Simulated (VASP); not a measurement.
# NaY (Pmma) in VASP: further runs

Runs on NaY. Level: PBE. Tasks: single point.

Program: VASP 6.6.1. These are calculated values, not measurements. Logs are shortened: lines on timing, memory, paths and dates and some standing lists are left out, and cuts for length are marked.

### 1 The cell of the first run

Symmetry: Pmma, No. 51, orthorhombic system. The conventional cell has a = 5.998 Å, b = 3.348 Å, c = 6.684 Å, α = 90.00°, β = 90.00°, γ = 90.00°. Na (site symmetry mm2) has 4 Na at 3.35 to 3.55 Å and 8 Y at 3.66 to 3.81 Å within 4.4 Å. Y (site symmetry mm2) has 4 Y at 3.35 to 3.46 Å and 8 Na at 3.66 to 3.81 Å within 4.4 Å.

### 2 Single point, PBE

File INCAR:

```
  PREC = Accurate
  ENCUT = 520
  EDIFF = 1E-6
  ISMEAR = 0
  SIGMA = 0.1
  LREAL = F
  LASPH = T
  NELM = 60
  ALGO = Fast
  ISIF = 2
  LWAVE = F
  LCHARG = T
  GGA = PE
  LELF = T
  LVHAR = T
  NBANDS = 26
```

File KPOINTS:

```
regular mesh
0
Gamma
  4 6 4
```

File POSCAR:

```
NaY
1.0
    5.9979894261      0.0000000000      0.0000000000
    0.0000000000      3.3475003305      0.0000000000
    0.0000000000      0.0000000000      6.6835390717
Na Y
2 2
Direct
    0.7500000000      0.0000000000      0.6416616847
    0.2500000000      0.0000000000      0.3583383153
    0.7500000000      0.5000000000      0.1293969960
    0.2500000000      0.5000000000      0.8706030040
```

Potentials or basis: VASP PAW PBE potentials, release 64 (Na_pv, Y_sv).

Command:

```sh
$ cat potpaw_PBE.64/Na_pv/POTCAR potpaw_PBE.64/Y_sv/POTCAR > POTCAR
$ mpirun -np 1 vasp_std > vasp.out
```

OUTCAR:

```text
PREC = Accurate
   ENCUT = 520
   EDIFF = 1E-6
   ISMEAR = 0
   LREAL = F
   LASPH = T
   NELM = 60
   ISIF = 2
   GGA = PE

 ion  position               nearest neighbor table
   1  0.750  0.000  0.642-
   2  0.250  0.000  0.358-
   3  0.750  0.500  0.129-   4 3.46   4 3.46
   4  0.250  0.500  0.871-   3 3.46   3 3.46

  LATTYP: Found a simple orthorhombic cell.
 ALAT       =     3.3475003305
 B/A-ratio  =     1.7917815785
 C/A-ratio  =     1.9965760752

  Lattice vectors:

 A1 = (   0.0000000000,  -3.3475003305,   0.0000000000)
 A2 = (   5.9979894261,   0.0000000000,   0.0000000000)
 A3 = (   0.0000000000,   0.0000000000,   6.6835390717)

Analysis of symmetry for initial positions (statically):
=====================================================================
 Subroutine PRICEL returns:
 Original cell was already a primitive cell.

 Routine SETGRP: Setting up the symmetry group for a
 simple orthorhombic supercell.

 Subroutine GETGRP returns: Found  8 space group operations
 (whereof  4 operations were pure point group operations)
 out of a pool of  8 trial point group operations.

The static configuration has the point symmetry C_2h.
 The point group associated with its full space group is D_2h.

Analysis of symmetry for dynamics (positions and initial velocities):
=====================================================================
 Subroutine PRICEL returns:
 Original cell was already a primitive cell.

 Routine SETGRP: Setting up the symmetry group for a
 simple orthorhombic supercell.

 Subroutine GETGRP returns: Found  8 space group operations
 (whereof  4 operations were pure point group operations)
 out of a pool of  8 trial point group operations.

The dynamic configuration has the point symmetry C_2h.
 The point group associated with its full space group is D_2h.

 Subroutine INISYM returns: Found  8 space group operations
 (whereof  4 operations are pure point group operations),
 and found     1 'primitive' translations

----------------------------------------------------------------------------------------

                                     Primitive cell

  volume of cell :     134.1939

  direct lattice vectors                    reciprocal lattice vectors
     5.997989426  0.000000000  0.000000000     0.166722535  0.000000000  0.000000000
     0.000000000  3.347500330  0.000000000     0.000000000  0.298730366  0.000000000
     0.000000000  0.000000000  6.683539072     0.000000000  0.000000000  0.149621329

  length of vectors
     5.997989426  3.347500330  6.683539072     0.166722535  0.298730366  0.149621329

  position of ions in fractional coordinates (direct lattice)
     0.750000000  0.000000000  0.641661685
     0.250000000  0.000000000  0.358338315
     0.750000000  0.500000000  0.129396996
     0.250000000  0.500000000  0.870603004

  ion indices of the primitive-cell ions
   primitive index   ion index
                 1           1
                 2           2
                 3           3
                 4           4

----------------------------------------------------------------------------------------

 KPOINTS: regular mesh

Automatic generation of k-mesh.
 Grid dimensions read from file:
 generate k-points for:    4    6    4

 Generating k-lattice:

  Cartesian coordinates                     Fractional coordinates (reciprocal lattice)
     0.041680634  0.000000000  0.000000000     0.250000000  0.000000000  0.000000000
     0.000000000  0.049788394  0.000000000     0.000000000  0.166666667  0.000000000
     0.000000000  0.000000000  0.037405332     0.000000000  0.000000000  0.250000000

  Length of vectors
     0.041680634  0.049788394  0.037405332

  Shift w.r.t. Gamma in fractional coordinates (k-lattice)
     0.000000000  0.000000000  0.000000000

 Subroutine IBZKPT returns following result:
 ===========================================

 Found     36 irreducible k-points:

 Following reciprocal coordinates:
            Coordinates               Weight
  0.000000  0.000000  0.000000      1.000000
  0.250000  0.000000  0.000000      2.000000
  0.500000  0.000000  0.000000      1.000000
  0.000000  0.166667  0.000000      2.000000
  0.250000  0.166667  0.000000      4.000000
  0.500000  0.166667  0.000000      2.000000
[... 16 lines left out ...]
  0.250000  0.500000  0.250000      4.000000
  0.500000  0.500000  0.250000      2.000000
 [... further k-points ...]
   k-points           NKPTS =     36   k-points in BZ     NKDIM =     36   number of bands    NBANDS=     26
   number of dos      NEDOS =    301   number of ions     NIONS =      4
   total plane-waves  NPLWV =  67200
   dimension x,y,z NGX =    48 NGY =   28 NGZ =   50
   dimension x,y,z NGXF=    96 NGYF=   56 NGZF=  100
   ions per type =               2   2
   NGX,Y,Z   is equivalent  to a cutoff of  13.30, 13.91, 12.44 a.u.
   NGXF,Y,Z  is equivalent  to a cutoff of  26.61, 27.81, 24.87 a.u.
 SYSTEM =  unknown system
   PREC   = accura    normal or accurate (medium, high low for compatibility)
   ISTART =      0    job   : 0-new  1-cont  2-samecut
   ICHARG =      2    charge: 1-file 2-atom 10-const
   ISPIN  =      1    spin polarized calculation?
   LNONCOLLINEAR =      F non collinear calculations
   LSORBIT =      F    spin-orbit coupling
   LASPH  =      T    aspherical Exc in radial PAW
   ENCUT  =  520.0 eV  38.22 Ry    6.18 a.u.  11.15  6.22 12.43*2*pi/ulx,y,z
   NELM   =     60;   NELMIN=  2; NELMDL= -5     # of ELM steps
   EDIFF  = 0.1E-05   stopping-criterion for ELM
   LREAL  =      F    real-space projection
   EDIFFG = 0.1E-04   stopping-criterion for IOM
   NSW    =      0    number of steps for IOM
   IBRION =     -1    ionic relax: 0-MD 1-quasi-New 2-CG
   NFREE  =      0    steps in history (QN), initial steepest desc. (CG)
   ISIF   =      2    stress and relaxation
   ISYM   =      2    0-nonsym 1-usesym 2-fastsym
   POTIM  = 0.5000    time-step for ionic-motion
   TEBEG  =    0.0;   TEEND  =   0.0 temperature during run
   PSTRESS=    0.0 pullay stress
   NELECT =      36.0000    total number of electrons
   NUPDOWN=      -1.0000    fix difference up-down
   EMIN   =  10.00;   EMAX   =-10.00  energy-range for DOS
   EFERMI =   0.00;   METHOD = LEGACY
   ISMEAR =     0;   SIGMA  =   0.10  broadening in eV -4-tet -1-fermi 0-gaus
   EFERMI_NEDOS =   21; number of points for ismear=-14 and -15
   IALGO  =     68    algorithm
   IMIX   =      4    mixing-type and parameters
     AMIX     =   0.40;   BMIX     =  1.00
     AMIX_MAG =   1.60;   BMIX_MAG =  1.00
  volume/ion in A,a.u.               =      33.55       226.40
  Fermi-wavevector in a.u.,A,eV,Ry     =   1.055840  1.995248 15.167745  1.114798
  Thomas-Fermi vector in A             =   2.191053
   LORBIT       =      0    0 simple, 1 ext, 2 COOP (PROOUT), +10 PAW based schemes
   GGA     = PE    functional components
   LHFCALC =     F    Hartree Fock is set to
   AEXX    =    0.0000 exact exchange contribution
   IVDW    =     0    specifies the selected vdW correction
   LEPSILON=     F    determine dielectric tensor
   LRPA    =     F    only Hartree local field effects (RPA)
 non-spin polarized calculation
 RMM-DIIS sequential band-by-band and
 Gauss-broadening in eV      SIGMA  =   0.10
  energy-cutoff  :      520.00
  volume of cell :      134.19
 maximum number of plane-waves:      3644
 NGX is ok and might be reduce to    48

 number of electron      35.9999990 magnetization

 Free energy of the ion-electron system (eV)
  ---------------------------------------------------
  ext. energy  EPLUGINS =         0.00000000
  ---------------------------------------------------
  free energy    TOTEN  =       -14.02338252 eV

  energy without entropy =      -14.00011975  energy(sigma->0) =      -14.01175113

 E-fermi :   1.7634     XC(G=0):  -8.1211

 val. band max:        1.7238969717   @ k =   0.2500   0.0000   0.5000
 cond. band min:       1.7731572495   @ k =   0.0000   0.1667   0.0000
 fundamental gap:      0.0492602778
 Fermi energy:         1.7634433383

 k-point     1 :       0.0000    0.0000    0.0000
  band No.  band energies     occupation
      1     -41.6256      2.00000
      2     -41.5933      2.00000
      3     -22.3382      2.00000
      4     -22.3248      2.00000
      5     -22.3219      2.00000
      6     -22.3211      2.00000
[... 18 lines left out ...]
     25       5.0547      0.00000
     26       5.1539      0.00000

 k-point     2 :       0.2500    0.0000    0.0000
  band No.  band energies     occupation
      1     -41.6209      2.00000
      2     -41.5981      2.00000
      3     -22.3357      2.00000
      4     -22.3262      2.00000
      5     -22.3244      2.00000
      6     -22.3223      2.00000
[... 18 lines left out ...]
     25       4.7699      0.00000
     26       5.0457      0.00000

 k-point     3 :       0.5000    0.0000    0.0000
  band No.  band energies     occupation
      1     -41.6095      2.00000
      2     -41.6095      2.00000
      3     -22.3319      2.00000
      4     -22.3319      2.00000
      5     -22.3233      2.00000
      6     -22.3233      2.00000
[... 18 lines left out ...]
     25       4.8468      0.00000
     26       4.8468      0.00000

 k-point     4 :       0.0000    0.1667    0.0000
  band No.  band energies     occupation
      1     -41.6137      2.00000
      2     -41.5817      2.00000
      3     -22.3396      2.00000
      4     -22.3364      2.00000
      5     -22.3357      2.00000
      6     -22.3187      2.00000
[... 18 lines left out ...]
     25       4.5622      0.00000
     26       4.8488      0.00000
[... 496 lines left out ...]
      1     -41.5779      2.00000
      2     -41.5466      2.00000
      3     -22.3845      2.00000
      4     -22.3794      2.00000
      5     -22.3283      2.00000
      6     -22.3119      2.00000
[... 18 lines left out ...]
     25       4.5345      0.00000
     26       5.4615      0.00000

 k-point    23 :       0.2500    0.5000    0.2500
  band No.  band energies     occupation
      1     -41.5733      2.00000
      2     -41.5512      2.00000
      3     -22.3840      2.00000
      4     -22.3804      2.00000
      5     -22.3274      2.00000
      6     -22.3162      2.00000
[... 18 lines left out ...]
     25       4.2557      0.00000
     26       5.2536      0.00000

 k-point    24 :       0.5000    0.5000    0.2500
  band No.  band energies     occupation
      1     -41.5623      2.00000
      2     -41.5623      2.00000
      3     -22.3825      2.00000
      4     -22.3825      2.00000
      5     -22.3232      2.00000
      6     -22.3232      2.00000
[... 18 lines left out ...]
     25       4.6270      0.00000
     26       4.6274      0.00000

 [... further k-points ...]

------------------------ aborting loop because EDIFF is reached ----------------------------------------

  FORCE on cell =-STRESS in cart. coord.  units (eV):
  Direction    XX          YY          ZZ          XY          YZ          ZX
  --------------------------------------------------------------------------------------
  -------------------------------------------------------------------------------------
  Total       -0.1002091     -0.0478683      0.1565568      0.0000000      0.0000000      0.0000000
  in kB       -1.1964239     -0.5715131      1.8691738      0.0000000      0.0000000      0.0000000
  external PRESSURE =       0.0337456 kB  Pullay stress =       0.0000000 kB

 VOLUME and BASIS-vectors are now :
 -----------------------------------------------------------------------------
  energy-cutoff  :      520.00
  volume of cell :      134.19
      direct lattice vectors                 reciprocal lattice vectors
     5.997989426  0.000000000  0.000000000     0.166722535  0.000000000  0.000000000
     0.000000000  3.347500330  0.000000000     0.000000000  0.298730366  0.000000000
     0.000000000  0.000000000  6.683539072     0.000000000  0.000000000  0.149621329

 POSITION                                       TOTAL-FORCE (eV/Angst)
 -----------------------------------------------------------------------------------
      4.49849      0.00000      4.28857        -0.000000      0.000000      0.000682
      1.49950      0.00000      2.39497         0.000000      0.000000     -0.000682
      4.49849      1.67375      0.86483         0.000000      0.000000     -0.007961
      1.49950      1.67375      5.81871        -0.000000     -0.000000      0.007961
 -----------------------------------------------------------------------------------
    total drift:                                0.000000      0.000000      0.000000

  FREE ENERGIE OF THE ION-ELECTRON SYSTEM (eV)
  ---------------------------------------------------
  free  energy   TOTEN  =       -14.0233825166 eV

  energy  without entropy=      -14.0001197491  energy(sigma->0) =      -14.01175113
```

Run time: 14 min. Hardware: 1 thread of Intel Xeon 8259CL, shared host; peak memory 0.32 GiB.

What came out:

* Free energy: -14.0234 eV
* Pressure: 0.0 GPa
* Largest force: 0.008 eV/Å
* Band gap on the k mesh: zero (bands 18 and 19 overlap by 0.48 eV)

Forces on the atoms (eV/Å):
```
Na   0.000  0.000  0.001
Na   0.000  0.000 -0.001
Y    0.000  0.000 -0.008
Y    0.000  0.000  0.008
```

### 3 Single point, PBE

This run uses another cell than the first one, of 23.80 Å³/atom.

File INCAR:

```
SYSTEM = NaY
  PREC = Accurate
  ENCUT = 520
  EDIFF = 1E-6
  ISMEAR = 0
  SIGMA = 0.1
  LREAL = .False.
  LASPH = .True.
  NELM = 80
  ALGO = Normal
  ISIF = 2
  LWAVE = .False.
  LCHARG = .False.
  GGA = PE
  NBANDS = 26
```

File KPOINTS:

```
regular mesh
0
Gamma
  4 6 4
  0 0 0
```

File POSCAR:

```
NaY
1.0
    5.2032475397      0.0000000000      0.0000000000
    0.0000000000      3.4433255777      0.0000000000
    0.0000000000      0.0000000000      5.3125594628
Na Y
2 2
Direct
    0.7500000000      0.0000000000      0.6870000000
    0.2500000000      0.0000000000      0.3130000000
    0.7500000000      0.5000000000      0.1880000000
    0.2500000000      0.5000000000      0.8120000000
```

Potentials or basis: VASP PAW PBE potentials, release 64 (Na_pv, Y_sv).

Command:

```sh
$ cat potpaw_PBE.64/Na_pv/POTCAR potpaw_PBE.64/Y_sv/POTCAR > POTCAR
$ mpirun -np 1 vasp_std > vasp.out
```

It took 2.9 min on 1 thread of Intel Xeon 8259CL, shared host; peak memory 0.25 GiB.

The run converged. Its results:

```
Free energy            : -12.7351 eV
Pressure               : 12.3 GPa
Largest force          : 0.106 eV/Å
Band gap on the k mesh : zero (bands 18 and 19 overlap by 0.67 eV)
```

Forces on the atoms (eV/Å):
```
Na   0.000  0.000 -0.034
Na   0.000  0.000  0.034
Y    0.000  0.000  0.106
Y    0.000  0.000 -0.106
```

Stress tensor (GPa, compression positive):
```
13.02  0.00  0.00
 0.00 10.65  0.00
 0.00  0.00 13.23
```

Levels at points of the mesh, in eV from the Fermi level:
| k point | band 16 | band 17 | band 18 | band 19 | band 20 | band 21 |
| --- | --- | --- | --- | --- | --- | --- |
| (0.00, 0.00, 0.00) | -1.49 | -0.53 | -0.51 | -0.28 | 0.93 | 1.32 |
| (0.50, 0.00, 0.00) | -3.08 | -0.57 | -0.57 | 0.46 | 0.46 | 1.74 |
| (0.00, 0.50, 0.00) | -0.86 | -0.67 | -0.59 | -0.35 | 0.60 | 1.11 |
| (0.50, 0.50, 0.00) | -1.09 | -0.38 | -0.38 | 0.21 | 0.21 | 0.95 |
| (0.00, 0.00, 0.50) | -2.99 | -0.33 | -0.20 | 0.33 | 0.36 | 0.70 |
| (0.50, 0.00, 0.50) | -2.41 | -1.20 | -1.20 | 0.34 | 0.34 | 1.66 |
| (0.00, 0.50, 0.50) | -0.78 | -0.62 | -0.50 | -0.26 | 0.95 | 1.04 |
| (0.50, 0.50, 0.50) | -1.56 | -0.22 | -0.22 | 1.11 | 1.11 | 1.59 |

Caveat: the cell stands under pressure.

### 4 Single point, PBE

This run uses another cell than the first one, of 33.66 Å³/atom.

File INCAR:

```
SYSTEM = NaY
  PREC = Accurate
  ENCUT = 520
  EDIFF = 1E-6
  ISMEAR = 0
  SIGMA = 0.1
  LREAL = .FALSE.
  LASPH = .TRUE.
  NELM = 80
  ALGO = Fast
  ISIF = 2
  LWAVE = .FALSE.
  LCHARG = .FALSE.
  GGA = PE
  NBANDS = 26
```

File KPOINTS:

```
Automatic mesh
0
G
  8 14 8
  0 0 0
```

File POSCAR:

```
NaY
1.0
    5.9748068129      0.0000000000      0.0000000000
    0.0000000000      3.3560063205      0.0000000000
    0.0000000000      0.0000000000      6.7153567042
Na Y
2 2
Direct
    0.7500000000      0.0000000000      0.6417091910
    0.2500000000      0.0000000000      0.3582908090
    0.7500000000      0.5000000000      0.1283316395
    0.2500000000      0.5000000000      0.8716683605
```

Command:

```sh
$ cat potpaw_PBE.64/Na_pv/POTCAR potpaw_PBE.64/Y_sv/POTCAR > POTCAR
$ mpirun -np 1 vasp_std > vasp.out
```

Wall time 45 min (1 thread of Intel Xeon 8259CL, shared host); peak memory 0.73 GiB.

The run converged. Its results:

```
Free energy            : -14.0274 eV
Pressure               : 0.0 GPa
Largest force          : 0.003 eV/Å
Band gap on the k mesh : zero (bands 18 and 19 overlap by 0.36 eV)
```

Forces in eV/Å, atoms in the order of the input:
```
Na   0.000  0.000  0.003
Na   0.000  0.000 -0.003
Y    0.000  0.000 -0.003
Y    0.000  0.000  0.003
```

Levels at points of the mesh, in eV from the Fermi level:
| k point | band 16 | band 17 | band 18 | band 19 | band 20 | band 21 |
| --- | --- | --- | --- | --- | --- | --- |
| (0.00, 0.00, 0.00) | -1.16 | -1.02 | -0.91 | -0.10 | 0.21 | 0.47 |
| (0.50, 0.00, 0.00) | -2.96 | -0.98 | -0.98 | 0.11 | 0.11 | 0.59 |
| (0.00, 0.50, 0.00) | -0.90 | -0.33 | -0.16 | -0.11 | 0.53 | 1.24 |
| (0.50, 0.50, 0.00) | -0.97 | 0.04 | 0.04 | 0.14 | 0.14 | 0.55 |
| (0.00, 0.00, 0.50) | -2.78 | -0.74 | -0.30 | 0.00 | 0.04 | 0.23 |
| (0.50, 0.00, 0.50) | -2.52 | -1.67 | -1.67 | 0.08 | 0.08 | 0.44 |
| (0.00, 0.50, 0.50) | -0.83 | -0.76 | -0.38 | 0.28 | 0.90 | 0.97 |
| (0.50, 0.50, 0.50) | -1.12 | 0.16 | 0.16 | 0.39 | 0.39 | 1.05 |

### 5 The runs side by side

| cell | k mesh | gap on the mesh (eV) | pressure (GPa) | largest force (eV/Å) |
| --- | --- | --- | --- | --- |
| a = 5.998, b = 3.348, c = 6.684 Å, 4 atoms, atomic positions A | 4 × 6 × 4 | none | 0.0 | 0.01 |
| a = 5.203, b = 3.443, c = 5.313 Å, 4 atoms, atomic positions B | 4 × 6 × 4 | none | 12.3 | 0.11 |
| a = 5.975, b = 3.356, c = 6.715 Å, 4 atoms, atomic positions C | 8 × 14 × 8 | none | 0.0 | - |

Alike in all rows: task single point; level PBE; potentials or basis VASP PAW PBE potentials, release 64 (Na_pv, Y_sv); no spin polarisation; cutoff (eV) 520; smearing gaussian 0.1 eV.

Caveats: the cell stands under pressure (at least some runs).

Total energies depend on the potentials used, so only differences within one code and one set of settings carry meaning.

The gap in the log of VASP goes by the Fermi energy; the results here count the filled bands.